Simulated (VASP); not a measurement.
Wanted: the native input for a VASP 6.6.1 run.

```yaml
Task: relaxation of cell and atoms
Functional: PBE
Potentials_or_basis: VASP PAW PBE potentials, release 64 (Tm_3, F), 4f in core
Cutoff: 600 eV
k_mesh: 8 × 8 × 14
Occupations: gaussian, width 0.1 eV
Spin: no spin polarisation
Dipole_correction: no
Further_INCAR_settings: ALGO = Normal; EDIFF = 1e-07; IBRION = 2; EDIFFG = -0.01; NSW = 100; ISIF = 3
```

The structure of Tm3F lies in POSCAR:

```
Tm3F
1.0
    5.4775791912      0.0000000000      0.0000000000
    0.0000000000      5.4775791912      0.0000000000
    0.0000000000      0.0000000000      3.3926384163
Tm F
3 1
Direct
    0.5000000000      0.5000000000      0.0000000000
    0.5000000000      0.0000000000      0.5000000000
    0.0000000000      0.5000000000      0.5000000000
    0.0000000000      0.0000000000      0.0000000000
```

The cell was generated, and may not be a known phase.

These files were run (other wordings do the same):

INCAR

```
SYSTEM = Tm3F
ALGO = Normal ; EDIFF = 1E-7
EDIFFG = -0.01 ; ENCUT = 600
GGA = PE ; GGA_COMPAT = .FALSE.
IBRION = 2 ; ISIF = 3
ISMEAR = 0 ; LASPH = .TRUE.
LCHARG = .FALSE. ; LMAXMIX = 6
LREAL = .FALSE. ; LWAVE = .FALSE.
NELM = 200 ; NELMIN = 4
NSW = 100 ; PREC = Accurate
SIGMA = 0.1
```

KPOINTS

```
k-points
0
G
  8 8 14
  0 0 0
```

Potentials or basis: VASP PAW PBE potentials, release 64 (Tm_3, F), 4f in core.

The run is started by

```sh
$ cat potpaw_PBE.64/Tm_3/POTCAR potpaw_PBE.64/F/POTCAR > POTCAR
$ mpirun -np 1 vasp_std > vasp.out
```

It gave:

The relaxed volume is 25.67 Å³/atom, the relaxed cell is a = 5.494 Å, b = 5.494 Å, c = 3.402 Å, α = 90.00°, β = 90.00°, γ = 90.00° and the space group after relaxing (to 0.1 Å) is P4/mmm (No. 123). The energy gained by relaxing is 0.3 meV/atom, the ionic steps are 2 and the pressure after relaxing is 0.0 GPa. The band gap on the k mesh is zero (bands 17 and 18 overlap by 0.91 eV).

Caveat: spin-orbit coupling is left out, which moves the levels of the heavy elements; the 4f electrons are frozen in the core, so they carry no moment and show no levels; the run has no spin polarisation.

It took 4 min on 1 thread of Intel(R) Xeon(R) 6975P-C (Granite Rapids), with other jobs on the host, peak memory 0.44 GiB.
